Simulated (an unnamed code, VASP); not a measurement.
## Two plane-wave programs on La

The input INCAR:

```
PREC     = Accurate       # precision mode
ENCUT    = 520            # plane-wave cutoff, eV
EDIFF    = 1E-6           # SCF threshold, eV
ISMEAR   = 1              # smearing method
SIGMA    = 0.01           # smearing width, eV
LREAL    = F              # projectors in reciprocal space
LASPH    = T              # aspherical terms in the spheres
NELM     = 80             # most SCF steps
ALGO     = Normal         # electronic algorithm
ISIF     = 2              # what is computed and relaxed
LWAVE    = F              # write WAVECAR
LCHARG   = F              # write CHGCAR
GGA      = PE             # functional
NBANDS   = 30             # bands
```

Contents of KPOINTS:

```
Automatic mesh
0
Gamma
  10 10 3
```

File POSCAR:

```
La
1.0
    3.7726980145      0.0000000000      0.0000000000
   -1.8863490072      3.2672523214      0.0000000000
    0.0000000000      0.0000000000     12.1127038589
La
4
Direct
    0.0000000000      0.0000000000      0.0000000000
    0.0000000000      1.0000000000      0.5000000000
    0.3333333333      0.6666666667      0.7500000000
    0.6666666667      0.3333333333      0.2500000000
```

Input for the unnamed code:

```yaml
crystal:
  lattice:
    - [3.7726980145, 0.0, 0.0]
    - [-1.8863490072, 3.2672523214, 0.0]
    - [0.0, 0.0, 12.1127038589]
  atoms:
    - { symbol: La, position: [0.0, 0.0, 0.0] }
    - { symbol: La, position: [0.0, 1.0, 0.5] }
    - { symbol: La, position: [0.3333333333, 0.6666666667, 0.75] }
    - { symbol: La, position: [0.6666666667, 0.3333333333, 0.25] }
hamiltonian:
  xc: pbe
  pseudopotentials:
    kind: paw
    paw:
      La: "pseudopotentials/La.paw"
basis:
  ecutwfc: 420
  fft_grid_basis: typed
kpoints:
  mp_grid: { grid: [10, 10, 3], shift: [0, 0, 0] }
magnetization:
  spin_polarized: false
scf:
  occupations: { method: methfessel_paxton, width: 0.01 }
  lower_state_search: "off"
output:
  stress: true
```

Alike in both runs: task single point; functional PBE; k mesh 10 × 10 × 3; occupations methfessel-paxton of order 1, width 0.01 eV; no spin polarisation.

|  | VASP | unnamed code |
| --- | --- | --- |
| version | VASP 6.6.1 | unnamed code |
| potentials or method | VASP PAW PBE potentials, release 64 (La) | plane waves (420 eV) with PAW, scalar-relativistic |
| plane-wave cutoff (eV) | 520 | 420 |
| valence electrons in the cell | 44 | 44 |

```tsv
	VASP	unnamed code	unnamed code less VASP
pressure (GPa)	0.0	0.0	-0.06
traceless stress, the component that is largest in VASP (GPa)	-0.24	-0.23	+0.008
```

Spin-orbit coupling is off throughout.

How long it took:

- unnamed code: 12 s of wall time on 1 thread of an Intel Xeon Platinum 8259CL (Skylake/Cascade Lake), started by `dft run input.yaml --threads 1 --pin off --max-ram 3584MiB --backend cpu --events-out ev --progress --plain --runs-dir out`.

Each run was timed once on a shared host, so it is rough. A time includes anything else that the run computed. The unnamed code was a development build.
